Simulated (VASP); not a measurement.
# TeWSe in VASP: single point with PBEsol

Aim: the single point of TeWSe with PBEsol.

Program: VASP 6.6.1. These are calculated values, not measurements. Logs are shortened: lines on timing, memory, paths and dates and some standing lists are left out, and cuts for length are marked.

## 1. The cell of the first run

The cell holds a slab with vacuum, 3 atoms: a = 3.382 Å, b = 3.382 Å, c = 25.020 Å, α = 90.00°, β = 90.00°, γ = 120.00°.

## 2. Single point, PBEsol

The input, INCAR:

```
SYSTEM = TeWSe
PREC = Accurate ; ENCUT = 400
EDIFF = 1E-6 ; ISMEAR = 0
SIGMA = 0.04 ; LREAL = .False.
LASPH = .True. ; NELM = 120
ALGO = Normal ; ISIF = 2
LWAVE = .False. ; LCHARG = .False.
LDIPOL = .True. ; IDIPOL = 3
DIPOL = 0.5 0.5 0.624 ; GGA = PS
NBANDS = 20 ; GGA_COMPAT = .False.
NELMDL = -8
```

The input, KPOINTS:

```
Automatic mesh
0
Gamma
  12 12 1
  0 0 0
```

The input, POSCAR:

```
TeWSe
1.0
    3.3818115583      0.0000000000      0.0000000000
   -1.6909057792      2.9287347203      0.0000000000
    0.0000000000      0.0000000000     25.0200000000
Se W Te
1 1 1
Direct
    0.3333333333      0.6666666667      0.5564310338
    0.6666666667      0.3333333333      0.6209864493
    0.3333333333      0.6666666667      0.6954805536
```

Potentials or basis: VASP PAW PBE potentials, release 64 (Se, W_sv, Te).

Command:

```
$ cat potpaw_PBE.64/Se/POTCAR potpaw_PBE.64/W_sv/POTCAR potpaw_PBE.64/Te/POTCAR > POTCAR
$ mpirun -np 1 vasp_std > vasp.out
```

OUTCAR:

```text
SYSTEM = TeWSe
   PREC = Accurate
   ENCUT = 400
   EDIFF = 1E-6
   ISMEAR = 0
   LREAL = .False.
   LASPH = .True.
   NELM = 120
   ISIF = 2
   GGA = PS
   NELMDL = -8

 ion  position               nearest neighbor table
   1  0.333  0.667  0.556-   2 2.53   2 2.53   2 2.53
   2  0.667  0.333  0.621-   1 2.53   1 2.53   1 2.53   3 2.70   3 2.70   3 2.70
   3  0.333  0.667  0.695-   2 2.70   2 2.70   2 2.70

  LATTYP: Found a hexagonal cell.
 ALAT       =     3.3818115583
 C/A-ratio  =     7.3984015870

  Lattice vectors:

 A1 = (   3.3818115583,   0.0000000000,   0.0000000000)
 A2 = (  -1.6909057792,   2.9287347203,   0.0000000000)
 A3 = (   0.0000000000,   0.0000000000,  25.0200000000)

Analysis of symmetry for initial positions (statically):
=====================================================================
 Subroutine PRICEL returns:
 Original cell was already a primitive cell.

 Routine SETGRP: Setting up the symmetry group for a
 hexagonal supercell.

 Subroutine GETGRP returns: Found  6 space group operations
 (whereof  6 operations were pure point group operations)
 out of a pool of 24 trial point group operations.

The static configuration has the point symmetry C_3v.

Analysis of symmetry for dynamics (positions and initial velocities):
=====================================================================
 Subroutine PRICEL returns:
 Original cell was already a primitive cell.

 Routine SETGRP: Setting up the symmetry group for a
 hexagonal supercell.

 Subroutine GETGRP returns: Found  6 space group operations
 (whereof  6 operations were pure point group operations)
 out of a pool of 24 trial point group operations.

The dynamic configuration has the point symmetry C_3v.

 Subroutine INISYM returns: Found  6 space group operations
 (whereof  6 operations are pure point group operations),
 and found     1 'primitive' translations

----------------------------------------------------------------------------------------

                                     Primitive cell

  volume of cell :     247.8088

  direct lattice vectors                    reciprocal lattice vectors
     3.381811558  0.000000000  0.000000000     0.295699504  0.170722188  0.000000000
    -1.690905779  2.928734720  0.000000000     0.000000000  0.341444376  0.000000000
     0.000000000  0.000000000 25.020000000     0.000000000  0.000000000  0.039968026

  length of vectors
     3.381811558  3.381811558 25.020000000     0.341444376  0.341444376  0.039968026
[... 83 lines left out ...]
   ISIF   =      2    stress and relaxation
   ISYM   =      2    0-nonsym 1-usesym 2-fastsym
   POTIM  = 0.5000    time-step for ionic-motion
   TEBEG  =    0.0;   TEEND  =   0.0 temperature during run
   PSTRESS=    0.0 pullay stress
   NELECT =      26.0000    total number of electrons
   NUPDOWN=      -1.0000    fix difference up-down
   EMIN   =  10.00;   EMAX   =-10.00  energy-range for DOS
   EFERMI =   0.00;   METHOD = LEGACY
   ISMEAR =     0;   SIGMA  =   0.04  broadening in eV -4-tet -1-fermi 0-gaus
   EFERMI_NEDOS =   21; number of points for ismear=-14 and -15
   IALGO  =     38    algorithm
   IMIX   =      4    mixing-type and parameters
     AMIX     =   0.40;   BMIX     =  1.00
     AMIX_MAG =   1.60;   BMIX_MAG =  1.00
  volume/ion in A,a.u.               =      82.60       557.43
  Fermi-wavevector in a.u.,A,eV,Ry     =   0.772136  1.459125  8.111708  0.596194
  Thomas-Fermi vector in A             =   1.873703
   LORBIT       =      0    0 simple, 1 ext, 2 COOP (PROOUT), +10 PAW based schemes
   GGA     = PS    functional components
   LHFCALC =     F    Hartree Fock is set to
   AEXX    =    0.0000 exact exchange contribution
   IVDW    =     0    specifies the selected vdW correction
   LEPSILON=     F    determine dielectric tensor
   LRPA    =     F    only Hartree local field effects (RPA)
 non-spin polarized calculation
 Gauss-broadening in eV      SIGMA  =   0.04
  energy-cutoff  :      400.00
  volume of cell :      247.81
 maximum number of plane-waves:      4571
 NGX is ok and might be reduce to    24
   NGX = 11   NGY = 11   NGZ = 81

 dipolmoment           0.000000      0.000000      0.000001 electrons x Angstroem

 number of electron      26.0000006 magnetization

 dipolmoment           0.000000      0.000000     -0.036451 electrons x Angstroem

 Free energy of the ion-electron system (eV)
  ---------------------------------------------------
  ext. energy  EPLUGINS =         0.00000000
  ---------------------------------------------------
  free energy    TOTEN  =       -22.04818092 eV

  energy without entropy =      -22.04818092  energy(sigma->0) =      -22.04818092

 E-fermi :  -1.4136     XC(G=0):  -3.3369

 val. band max:       -1.7665654801   @ k =   0.3333   0.3333   0.0000
 cond. band min:      -0.2819493887   @ k =   0.3333   0.3333   0.0000
 fundamental gap:      1.4846160914
 Fermi energy:        -1.4135882738

 k-point     1 :       0.0000    0.0000    0.0000
  band No.  band energies     occupation
      1     -75.5829      2.00000
      2     -39.8412      2.00000
      3     -39.7255      2.00000
      4     -39.7255      2.00000
      5     -15.9440      2.00000
      6     -14.4389      2.00000
[... 426 lines left out ...]
     19       4.1288      0.00000
     20       6.4401      0.00000

------------------------ aborting loop because EDIFF is reached ----------------------------------------

 vacuum level on the upper side and lower side of the slab       (xc-potential included)        -0.332         0.318

  FORCE on cell =-STRESS in cart. coord.  units (eV):
  Direction    XX          YY          ZZ          XY          YZ          ZX
  --------------------------------------------------------------------------------------
  -------------------------------------------------------------------------------------
  Total        0.1696210      0.1696210      0.3614084     -0.0000000      0.0000000     -0.0000000
  in kB        1.0966636      1.0966636      2.3366418     -0.0000000      0.0000000     -0.0000000
  external PRESSURE =       1.5099896 kB  Pullay stress =       0.0000000 kB

 VOLUME and BASIS-vectors are now :
 -----------------------------------------------------------------------------
  energy-cutoff  :      400.00
  volume of cell :      247.81
      direct lattice vectors                 reciprocal lattice vectors
     3.381811558  0.000000000  0.000000000     0.295699504  0.170722188  0.000000000
    -1.690905779  2.928734720  0.000000000     0.000000000  0.341444376  0.000000000
     0.000000000  0.000000000 25.020000000     0.000000000  0.000000000  0.039968026

 POSITION                                       TOTAL-FORCE (eV/Angst)
 -----------------------------------------------------------------------------------
     -0.00000      1.95249     13.92190         0.000000     -0.000000     -0.112908
      1.69091      0.97624     15.53708        -0.000000      0.000000      0.004491
     -0.00000      1.95249     17.40092         0.000000      0.000000      0.108417
 -----------------------------------------------------------------------------------
    total drift:                               -0.000000      0.000000     -0.000193

  FREE ENERGIE OF THE ION-ELECTRON SYSTEM (eV)
  ---------------------------------------------------
  free  energy   TOTEN  =       -22.0481809179 eV

  energy  without entropy=      -22.0481809179  energy(sigma->0) =      -22.04818092

 vacuum level on the upper side and lower side of the slab         2.900         3.566
```

OSZICAR:

```text
N       E                     dE             d eps       ncg     rms          rms(c)
DAV:   1     0.150620970658E+03    0.15062E+03   -0.11624E+04   928   0.813E+02
DAV:   2    -0.999327849551E+01   -0.16061E+03   -0.15670E+03  1052   0.203E+02
DAV:   3    -0.226978027547E+02   -0.12705E+02   -0.12613E+02  1024   0.561E+01
[... 18 lines left out ...]
DAV:  22    -0.220481649115E+02   -0.22427E-04   -0.94740E-07   800   0.546E-03    0.232E-03
DAV:  23    -0.220481746908E+02   -0.97793E-05   -0.20001E-07   764   0.176E-03    0.149E-03
DAV:  24    -0.220481785038E+02   -0.38129E-05   -0.56063E-08   676   0.748E-04    0.110E-03
DAV:  25    -0.220481803640E+02   -0.18602E-05   -0.32740E-08   676   0.492E-04    0.556E-04
DAV:  26    -0.220481809179E+02   -0.55387E-06   -0.12817E-08   564   0.417E-04
   1 F= -.22048181E+02 E0= -.22048181E+02  d E =-.475767E-37
```

stdout:

```text
POSCAR found type information on POSCAR SeW Te
 POSCAR found :  3 types and       3 ions
 scaLAPACK will be used
 -----------------------------------------------------------------------------
|                                                                             |
|                                                                             |
|     You enforced a specific xc type in the INCAR file but a different       |
|     I HOPE YOU KNOW WHAT YOU ARE DOING!                                     |
|                                                                             |
 -----------------------------------------------------------------------------

 LDA part: xc-table for (Slater+PW92), standard interpolation
 POSCAR, INCAR and KPOINTS ok, starting setup
 FFT: planning ... GRIDC
 FFT: planning ... GRID_SOFT
 FFT: planning ... GRID
 WAVECAR not read
 entering main loop
```

Wall time 84 s (1 thread of Intel Xeon (Emerald Rapids), shared host); peak memory 0.34 GiB.

Results:

```
Free energy            : -22.0482 eV
Largest force          : 0.113 eV/Å
Band gap on the k mesh : 1.48 eV
```

Forces in eV/Å, atoms in the order of the input:
```
Se   0.000  0.000 -0.113
W    0.000  0.000  0.004
Te   0.000  0.000  0.108
```

Caveat: the PAW data sets were made with another functional, which shifts forces and pressure a little; spin-orbit coupling is left out, which moves the levels of the heavy elements.
